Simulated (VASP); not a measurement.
# CoSi2 (P4/mmm) in VASP: single point with PBE+U

Aim: the single point of CoSi2 with PBE+U.

Everything below comes from runs of VASP 6.6.1. Logs are shortened: lines on timing, memory, paths and dates and some standing lists are left out, and cuts for length are marked.

## Step 1: The cell of the first run

Symmetry: P4/mmm, No. 123, tetragonal system. The conventional cell has a = 3.849 Å, b = 3.849 Å, c = 2.640 Å, α = 90.00°, β = 90.00°, γ = 90.00°. Co (site symmetry 4/mmm) has 8 Si at 2.33 Å and 2 Co at 2.64 Å within 3.1 Å. Within 3.1 Å of Si (site symmetry mmm) lie 4 Co at 2.33 Å and 6 Si at 2.64 to 2.72 Å.

## Step 2: Single point, PBE+U

The input, INCAR:

```
SYSTEM = CoSi2
ALGO = Normal
EDIFF = 1E-6
ENCUT = 600
GGA = PE
GGA_COMPAT = .FALSE.
ISIF = 2
ISMEAR = 0
LASPH = .TRUE.
LCHARG = .FALSE.
LDAU = .TRUE.
LDAUJ = 0 0
LDAUL = 2 -1
LDAUPRINT = 1
LDAUTYPE = 2
LDAUU = 2 0
LMAXMIX = 4
LREAL = .FALSE.
LWAVE = .FALSE.
NBANDS = 16
NELM = 200
PREC = Accurate
SIGMA = 0.1
```

The input, KPOINTS:

```
Automatic mesh
0
Gamma
  12 12 18
  0.5 0.5 0.5
```

The input, POSCAR:

```
CoSi2
1.0
    3.8487238674      0.0000000000      0.0000000000
    0.0000000000      3.8487238674      0.0000000000
    0.0000000000      0.0000000000      2.6402800357
Co Si
1 2
Direct
    0.5000000000      0.5000000000      0.0000000000
    0.0000000000      0.5000000000      0.5000000000
    0.5000000000      0.0000000000      0.5000000000
```

Potentials or basis: VASP PAW PBE potentials, release 64 (Co, Si).

Launch:

```bash
$ cat potpaw_PBE.64/Co/POTCAR potpaw_PBE.64/Si/POTCAR > POTCAR
$ mpirun -np 1 vasp_std > vasp.out
```

OUTCAR:

```text
SYSTEM = CoSi2
   EDIFF = 1E-6
   ENCUT = 600
   GGA = PE
   ISIF = 2
   ISMEAR = 0
   LASPH = .TRUE.
   LREAL = .FALSE.
   NELM = 200
   PREC = Accurate

 ion  position               nearest neighbor table
   1  0.500  0.500  0.000-   2 2.33   3 2.33   2 2.33   3 2.33   3 2.33   3 2.33   2 2.33   2 2.33

   2  0.000  0.500  0.500-   1 2.33   1 2.33   1 2.33   1 2.33   3 2.72   3 2.72   3 2.72   3 2.72

   3  0.500  0.000  0.500-   1 2.33   1 2.33   1 2.33   1 2.33   2 2.72   2 2.72   2 2.72   2 2.72

  LATTYP: Found a simple tetragonal cell.
 ALAT       =     3.8487238674
 C/A-ratio  =     0.6860144107

  Lattice vectors:

 A1 = (   3.8487238674,   0.0000000000,   0.0000000000)
 A2 = (   0.0000000000,   3.8487238674,   0.0000000000)
 A3 = (   0.0000000000,   0.0000000000,   2.6402800357)

Analysis of symmetry for initial positions (statically):
=====================================================================
 Subroutine PRICEL returns:
 Original cell was already a primitive cell.

 Routine SETGRP: Setting up the symmetry group for a
 simple tetragonal supercell.

 Subroutine GETGRP returns: Found 16 space group operations
 (whereof 16 operations were pure point group operations)
 out of a pool of 16 trial point group operations.

The static configuration has the point symmetry D_4h.

Analysis of symmetry for dynamics (positions and initial velocities):
=====================================================================
 Subroutine PRICEL returns:
 Original cell was already a primitive cell.

 Routine SETGRP: Setting up the symmetry group for a
 simple tetragonal supercell.

 Subroutine GETGRP returns: Found 16 space group operations
 (whereof 16 operations were pure point group operations)
 out of a pool of 16 trial point group operations.

The dynamic configuration has the point symmetry D_4h.

 Subroutine INISYM returns: Found 16 space group operations
 (whereof 16 operations are pure point group operations),
 and found     1 'primitive' translations

----------------------------------------------------------------------------------------

                                     Primitive cell

  volume of cell :      39.1096

  direct lattice vectors                    reciprocal lattice vectors
     3.848723867  0.000000000  0.000000000     0.259826383  0.000000000  0.000000000
     0.000000000  3.848723867  0.000000000     0.000000000  0.259826383  0.000000000
     0.000000000  0.000000000  2.640280036     0.000000000  0.000000000  0.378747703

  length of vectors
     3.848723867  3.848723867  2.640280036     0.259826383  0.259826383  0.378747703

  position of ions in fractional coordinates (direct lattice)
     0.500000000  0.500000000  0.000000000
     0.000000000  0.500000000  0.500000000
     0.500000000  0.000000000  0.500000000

  ion indices of the primitive-cell ions
   primitive index   ion index
                 1           1
                 2           2
                 3           3

----------------------------------------------------------------------------------------

 KPOINTS: Automatic mesh

Automatic generation of k-mesh.
 Grid dimensions read from file:
 generate k-points for:   12   12   18

 Generating k-lattice:

  Cartesian coordinates                     Fractional coordinates (reciprocal lattice)
     0.021652199  0.000000000  0.000000000     0.083333333  0.000000000  0.000000000
     0.000000000  0.021652199  0.000000000     0.000000000  0.083333333  0.000000000
     0.000000000  0.000000000  0.021041539     0.000000000  0.000000000  0.055555556

  Length of vectors
     0.021652199  0.021652199  0.021041539

  Shift w.r.t. Gamma in fractional coordinates (k-lattice)
     0.500000000  0.500000000  0.500000000

 Subroutine IBZKPT returns following result:
 ===========================================

 Found    189 irreducible k-points:

 Following reciprocal coordinates:
            Coordinates               Weight
  0.041667  0.041667  0.027778      8.000000
  0.125000  0.041667  0.027778     16.000000
  0.208333  0.041667  0.027778     16.000000
  0.291667  0.041667  0.027778     16.000000
  0.375000  0.041667  0.027778     16.000000
  0.458333  0.041667  0.027778     16.000000
[... 16 lines left out ...]
  0.125000  0.041667  0.083333     16.000000
  0.208333  0.041667  0.083333     16.000000
 [... further k-points ...]
   k-points           NKPTS =    189   k-points in BZ     NKDIM =    189   number of bands    NBANDS=     16
   number of dos      NEDOS =    301   number of ions     NIONS =      3
   total plane-waves  NPLWV =  24576
   dimension x,y,z NGX =    32 NGY =   32 NGZ =   24
   dimension x,y,z NGXF=    64 NGYF=   64 NGZF=   48
   ions per type =               1   2
   NGX,Y,Z   is equivalent  to a cutoff of  13.82, 13.82, 15.11 a.u.
   NGXF,Y,Z  is equivalent  to a cutoff of  27.64, 27.64, 30.22 a.u.
 SYSTEM =  CoSi2
   PREC   = accura    normal or accurate (medium, high low for compatibility)
   ISTART =      0    job   : 0-new  1-cont  2-samecut
   ICHARG =      2    charge: 1-file 2-atom 10-const
   ISPIN  =      1    spin polarized calculation?
   LNONCOLLINEAR =      F non collinear calculations
   LSORBIT =      F    spin-orbit coupling
   LASPH  =      T    aspherical Exc in radial PAW
   ENCUT  =  600.0 eV  44.10 Ry    6.64 a.u.   7.69  7.69  5.27*2*pi/ulx,y,z
   NELM   =    200;   NELMIN=  2; NELMDL= -5     # of ELM steps
   EDIFF  = 0.1E-05   stopping-criterion for ELM
   LREAL  =      F    real-space projection
   EDIFFG = 0.1E-04   stopping-criterion for IOM
   NSW    =      0    number of steps for IOM
   IBRION =     -1    ionic relax: 0-MD 1-quasi-New 2-CG
   NFREE  =      0    steps in history (QN), initial steepest desc. (CG)
   ISIF   =      2    stress and relaxation
   ISYM   =      2    0-nonsym 1-usesym 2-fastsym
   POTIM  = 0.5000    time-step for ionic-motion
   TEBEG  =    0.0;   TEEND  =   0.0 temperature during run
   PSTRESS=    0.0 pullay stress
   NELECT =      17.0000    total number of electrons
   NUPDOWN=      -1.0000    fix difference up-down
   EMIN   =  10.00;   EMAX   =-10.00  energy-range for DOS
   EFERMI =   0.00;   METHOD = LEGACY
   ISMEAR =     0;   SIGMA  =   0.10  broadening in eV -4-tet -1-fermi 0-gaus
   EFERMI_NEDOS =   21; number of points for ismear=-14 and -15
   IALGO  =     38    algorithm
   IMIX   =      4    mixing-type and parameters
     AMIX     =   0.40;   BMIX     =  1.00
     AMIX_MAG =   1.60;   BMIX_MAG =  1.00
  volume/ion in A,a.u.               =      13.04        87.97
  Fermi-wavevector in a.u.,A,eV,Ry     =   1.240119  2.343485 20.924328  1.537895
  Thomas-Fermi vector in A             =   2.374573
   LORBIT       =      0    0 simple, 1 ext, 2 COOP (PROOUT), +10 PAW based schemes
 LDA+U is selected, type is set to LDAUTYPE =  2
   angular momentum for each species LDAUL =     2   -1
   U (eV)           for each species LDAUU =   2.0  0.0
   J (eV)           for each species LDAUJ =   0.0  0.0
   GGA     = PE    functional components
   LHFCALC =     F    Hartree Fock is set to
   AEXX    =    0.0000 exact exchange contribution
   IVDW    =     0    specifies the selected vdW correction
   LEPSILON=     F    determine dielectric tensor
   LRPA    =     F    only Hartree local field effects (RPA)
 non-spin polarized calculation
 Gauss-broadening in eV      SIGMA  =   0.10
  energy-cutoff  :      600.00
  volume of cell :       39.11
 maximum number of plane-waves:      1320
 NGX is ok and might be reduce to    32

atom =   1  type =  1  l = 2

 onsite density matrix

spin component  1

  0.8330  0.0000  0.0000  0.0000  0.0000
  0.0000  0.7779 -0.0000  0.0000 -0.0000
  0.0000 -0.0000  0.7822  0.0000  0.0000
  0.0000  0.0000  0.0000  0.7779  0.0000
  0.0000 -0.0000  0.0000  0.0000  0.7295

spin component  2

  0.8330  0.0000  0.0000  0.0000  0.0000
  0.0000  0.7779 -0.0000  0.0000 -0.0000
  0.0000 -0.0000  0.7822  0.0000  0.0000
  0.0000  0.0000  0.0000  0.7779  0.0000
  0.0000 -0.0000  0.0000  0.0000  0.7295

 occupancies and eigenvectors

  o =  0.7295  v =  0.0000 -0.0000  0.0000 -0.0000  1.0000  0.0000  0.0000  0.0000  0.0000  0.0000      0.0000  0.0000  0.0000  0.0000  0.0000  0.0000  0.0000  0.0000  0.0000  0.0000
  o =  0.7295  v =  0.0000  0.0000  0.0000  0.0000  0.0000  0.0000 -0.0000  0.0000 -0.0000  1.0000      0.0000  0.0000  0.0000  0.0000  0.0000  0.0000  0.0000  0.0000  0.0000  0.0000
  o =  0.7779  v =  0.0000 -0.6151 -0.0000  0.7885  0.0000  0.0000  0.0000  0.0000  0.0000  0.0000      0.0000  0.0000  0.0000  0.0000  0.0000  0.0000  0.0000  0.0000  0.0000  0.0000
  o =  0.7779  v =  0.0000  0.0000  0.0000  0.0000  0.0000  0.0000 -0.6151 -0.0000  0.7885  0.0000      0.0000  0.0000  0.0000  0.0000  0.0000  0.0000  0.0000  0.0000  0.0000  0.0000
  o =  0.7779  v =  0.0000  0.0000  0.0000  0.0000  0.0000  0.0000 -0.7885  0.0000 -0.6151 -0.0000      0.0000  0.0000  0.0000  0.0000  0.0000  0.0000  0.0000  0.0000  0.0000  0.0000
  o =  0.7779  v =  0.0000 -0.7885  0.0000 -0.6151 -0.0000  0.0000  0.0000  0.0000  0.0000  0.0000      0.0000  0.0000  0.0000  0.0000  0.0000  0.0000  0.0000  0.0000  0.0000  0.0000
  o =  0.7822  v =  0.0000  0.0000  0.0000  0.0000  0.0000  0.0000  0.0000  1.0000  0.0000 -0.0000      0.0000  0.0000  0.0000  0.0000  0.0000  0.0000  0.0000  0.0000  0.0000  0.0000
  o =  0.7822  v =  0.0000  0.0000  1.0000  0.0000 -0.0000  0.0000  0.0000  0.0000  0.0000  0.0000      0.0000  0.0000  0.0000  0.0000  0.0000  0.0000  0.0000  0.0000  0.0000  0.0000
  o =  0.8330  v =  1.0000  0.0000  0.0000  0.0000  0.0000  0.0000  0.0000  0.0000  0.0000  0.0000      0.0000  0.0000  0.0000  0.0000  0.0000  0.0000  0.0000  0.0000  0.0000  0.0000
  o =  0.8330  v =  0.0000  0.0000  0.0000  0.0000  0.0000  1.0000  0.0000  0.0000  0.0000  0.0000      0.0000  0.0000  0.0000  0.0000  0.0000  0.0000  0.0000  0.0000  0.0000  0.0000

 number of electron      17.0000001 magnetization

 Free energy of the ion-electron system (eV)
  ---------------------------------------------------
  ext. energy  EPLUGINS =         0.00000000
  ---------------------------------------------------
  free energy    TOTEN  =       -16.54028234 eV

  energy without entropy =      -16.53241509  energy(sigma->0) =      -16.53634871

 E-fermi :  10.3774     XC(G=0): -11.6833

 val. band max:       10.3760686581   @ k =   0.2917   0.2083   0.0833
 cond. band min:      10.3833167847   @ k =   0.4583   0.1250   0.4722
 fundamental gap:      0.0072481266
 Fermi energy:        10.3774292052

 k-point     1 :       0.0417    0.0417    0.0278
  band No.  band energies     occupation
      1      -3.1941      2.00000
      2       3.0129      2.00000
      3       5.7589      2.00000
      4       6.1075      2.00000
      5       6.4730      2.00000
      6       7.7257      2.00000
[... 8 lines left out ...]
     15      18.4197      0.00000
     16      20.7728      0.00000

 k-point     2 :       0.1250    0.0417    0.0278
  band No.  band energies     occupation
      1      -3.0606      2.00000
      2       2.6786      2.00000
      3       5.4251      2.00000
      4       6.2061      2.00000
      5       6.7772      2.00000
      6       7.7219      2.00000
[... 8 lines left out ...]
     15      19.1897      0.00000
     16      20.6210      0.00000

 k-point     3 :       0.2083    0.0417    0.0278
  band No.  band energies     occupation
      1      -2.7962      2.00000
      2       2.0432      2.00000
      3       5.2923      2.00000
      4       6.2751      2.00000
      5       7.0598      2.00000
      6       7.7164      2.00000
[... 8 lines left out ...]
     15      20.2990      0.00000
     16      20.4106      0.00000
[... 362 lines left out ...]
 k-point    23 :       0.1250    0.0417    0.0833
  band No.  band energies     occupation
      1      -2.9308      2.00000
      2       2.7799      2.00000
      3       5.4710      2.00000
      4       6.1687      2.00000
      5       6.7682      2.00000
      6       7.7084      2.00000
[... 8 lines left out ...]
     15      19.5164      0.00000
     16      19.9615      0.00000

 k-point    24 :       0.2083    0.0417    0.0833
  band No.  band energies     occupation
      1      -2.6673      2.00000
      2       2.1446      2.00000
      3       5.3613      2.00000
      4       6.2574      2.00000
      5       7.0395      2.00000
      6       7.6318      2.00000
[... 8 lines left out ...]
     15      19.9692      0.00000
     16      20.7916      0.00000

 [... further k-points ...]

------------------------ aborting loop because EDIFF is reached ----------------------------------------

  FORCE on cell =-STRESS in cart. coord.  units (eV):
  Direction    XX          YY          ZZ          XY          YZ          ZX
  --------------------------------------------------------------------------------------
  -------------------------------------------------------------------------------------
  Total       -0.5832296     -0.5832296     -0.6842478      0.0000000      0.0000000      0.0000000
  in kB      -23.8927771    -23.8927771    -28.0311209      0.0000000      0.0000000      0.0000000
  external PRESSURE =     -25.2722250 kB  Pullay stress =       0.0000000 kB

 VOLUME and BASIS-vectors are now :
 -----------------------------------------------------------------------------
  energy-cutoff  :      600.00
  volume of cell :       39.11
      direct lattice vectors                 reciprocal lattice vectors
     3.848723867  0.000000000  0.000000000     0.259826383  0.000000000  0.000000000
     0.000000000  3.848723867  0.000000000     0.000000000  0.259826383  0.000000000
     0.000000000  0.000000000  2.640280036     0.000000000  0.000000000  0.378747703

 POSITION                                       TOTAL-FORCE (eV/Angst)
 -----------------------------------------------------------------------------------
      1.92436      1.92436      0.00000         0.000000      0.000000      0.000000
      0.00000      1.92436      1.32014         0.000000      0.000000      0.000000
      1.92436      0.00000      1.32014         0.000000      0.000000      0.000000
 -----------------------------------------------------------------------------------
    total drift:                                0.000000     -0.000000     -0.000000

  FREE ENERGIE OF THE ION-ELECTRON SYSTEM (eV)
  ---------------------------------------------------
  free  energy   TOTEN  =       -16.5402823380 eV

  energy  without entropy=      -16.5324150899  energy(sigma->0) =      -16.53634871
```

Wall time 3 min (1 thread of Oxide Virtual Turin-like, shared host); peak memory 0.24 GiB.

What came out:

```
Free energy            : -16.5403 eV
Pressure               : -2.5 GPa
Band gap on the k mesh : zero (an odd number of electrons rules out a gap without spin polarisation)
```

Eigenvalues of the final occupation matrices:
| site | spin | trace | eigenvalues |
| --- | --- | --- | --- |
| site 1 d | 1 | 3.90 | 0.73 0.78 0.78 0.78 0.83 |
| site 1 d | 2 | 3.90 | 0.73 0.78 0.78 0.78 0.83 |

Caveat: an odd number of electrons without spin polarisation forces a metal; a magnetic or distorted state may lie lower; U without spin polarisation on a metal has little footing; the U is typed as a test and isn't derived for this compound. Spin polarisation is off, so any magnetic state and its effect on volume and gap are missing.
